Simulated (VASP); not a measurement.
Write the native input for VASP 6.6.1 that does the following.

```yaml
Task: electric field gradients
Functional: PBE
Potentials_or_basis: VASP PAW PBE potentials, release 64 (Ca_sv, O)
Cutoff: 520 eV
k_mesh: 12 × 12 × 12
Occupations: fermi-dirac, width 0.05 eV
Spin: no spin polarisation
Dipole_correction: no
Further_INCAR_settings: ALGO = Normal; EDIFF = 1e-08; NBANDS = 15
```

The structure of CaO (rocksalt type) lies in POSCAR:

```
CaO
1.0
    0.0000000000      2.4626357528      2.4626357528
    2.4626357528      0.0000000000      2.4626357528
    2.4626357528      2.4626357528      0.0000000000
Ca O
1 1
Direct
    0.0000000000      0.0000000000      0.0000000000
    0.5000000000      0.5000000000      0.5000000000
```

One way to write it, as run:

INCAR

```
PREC = Accurate ; ENCUT = 520
EDIFF = 1E-8 ; ISMEAR = -1
SIGMA = 0.05 ; LREAL = False
LASPH = True ; NELM = 80
ALGO = Normal ; ISIF = 2
LWAVE = False ; LCHARG = False
GGA = PE ; LEFG = True
NBANDS = 15
```

KPOINTS

```
regular mesh
0
Gamma
  12 12 12
```

Potentials or basis: VASP PAW PBE potentials, release 64 (Ca_sv, O).

Run with:

```bash
$ cat potpaw_PBE.64/Ca_sv/POTCAR potpaw_PBE.64/O/POTCAR > POTCAR
$ mpirun -np 1 vasp_std > vasp.out
```

Results of the run:

- Pressure: -5.0 GPa
- Band gap on the k mesh: 3.64 eV (least direct gap 4.03 eV)
- Largest electric field gradient by atom: under 0.05 V/Å² on every atom

Caveat: the cell stands under tension.

Run time: 72 s on 1 thread of Intel Xeon 8259CL (shared host), peak memory 0.18 GiB.
